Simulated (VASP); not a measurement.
Input of a VASP 6.6.1 run:

File INCAR:

```
SYSTEM = KCl
  PREC = Accurate
  ENCUT = 520
  EDIFF = 1E-6
  ISMEAR = 0
  SIGMA = 0.05
  LREAL = .FALSE.
  LASPH = .TRUE.
  NELM = 80
  ALGO = Normal
  ISIF = 2
  LWAVE = .FALSE.
  LCHARG = .FALSE.
  GGA = PE
  NBANDS = 24
```

The input KPOINTS:

```
Automatic mesh
0
G
  6 6 6
  0 0 0
```

Contents of POSCAR:

```
KCl
1.0
    0.0000000000     -3.0781415003     -3.4130688138
   -3.0781415003      0.0000000000     -3.4130688138
    3.0781415003      3.0781415003     -6.8261376275
K Cl
2 2
Direct
   -0.0940348669      0.1212228875      0.0000000000
    0.5940348669      0.3787771125      0.5000000000
    0.7500000000      0.7500000000      0.7500000000
    0.2500000000      0.2500000000      0.2500000000
```

Potentials or basis: VASP PAW PBE potentials, release 64 (K_sv, Cl).

Run with:

```bash
$ cat potpaw_PBE.64/K_sv/POTCAR potpaw_PBE.64/Cl/POTCAR > POTCAR
$ mpirun -np 1 vasp_std > vasp.out
```

(1) Predict the band gap on the k mesh.

(2) Predict the largest force.

## Answers

(1) 4.98 eV.

(2) 1.083 eV/Å.

Caveat: the cell differs from its parent crystal (atoms displaced along a vibrational mode, the cell strained); forces of over 1 eV/Å act on the atoms, so gaps and moduli don't describe the material at rest.

Timing: the PBE single point behind this (4 atoms in its input) took 2.2 min of wall time on one MPI rank of Intel Xeon 6975P-C (Granite Rapids). The host was shared with other jobs.
